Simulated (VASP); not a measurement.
Here is a VASP 6.6.1 calculation.

Contents of INCAR:

```
PREC = Accurate
ENCUT = 500
EDIFF = 1E-6
ISMEAR = 0
SIGMA = 0.01
LREAL = F
LASPH = T
NELM = 120
ALGO = Normal
ISIF = 2
LWAVE = F
LCHARG = F
GGA = PE
NBANDS = 19
GGA_COMPAT = F
```

Contents of KPOINTS:

```
Automatic mesh
0
Gamma
  4 4 2
```

Contents of POSCAR:

```
ZrS2
1.0
    3.6816633608     -0.0532110182      0.0284025041
   -1.8869146185      3.2730866008      0.0128185642
    0.0464722870      0.0510546242      5.9862095974
Zr S
1 2
Direct
    0.9533600000      0.9805300000      0.9904000000
    0.7143700000      0.3586300000      0.7771400000
    0.3592100000      0.6427400000      0.2451200000
```

Potentials or basis: VASP PAW PBE potentials, release 64 (Zr_sv, S).

Command:

```sh
$ cat potpaw_PBE.64/Zr_sv/POTCAR potpaw_PBE.64/S/POTCAR > POTCAR
$ mpirun -np 1 vasp_std > vasp.out
```

Task: What does it give for the pressure?

Result: 4.0 GPa.

Task: Predict the largest force.

Result: 1.802 eV/Å.

Forces on the atoms (eV/Å):
```
Zr   1.009  0.487  1.412
S   -0.440 -0.382 -1.472
S   -0.569 -0.104  0.061
```

Caveat: the k points lie up to 0.52 Å⁻¹ apart; forces of over 1 eV/Å act on the atoms, so gaps and moduli don't describe the material at rest.

The PBE single point behind this (3 atoms in its input) took 17 s of wall time on one MPI rank of Intel Xeon 6975P-C (Granite Rapids). The host was shared with other jobs, which can slow a run.
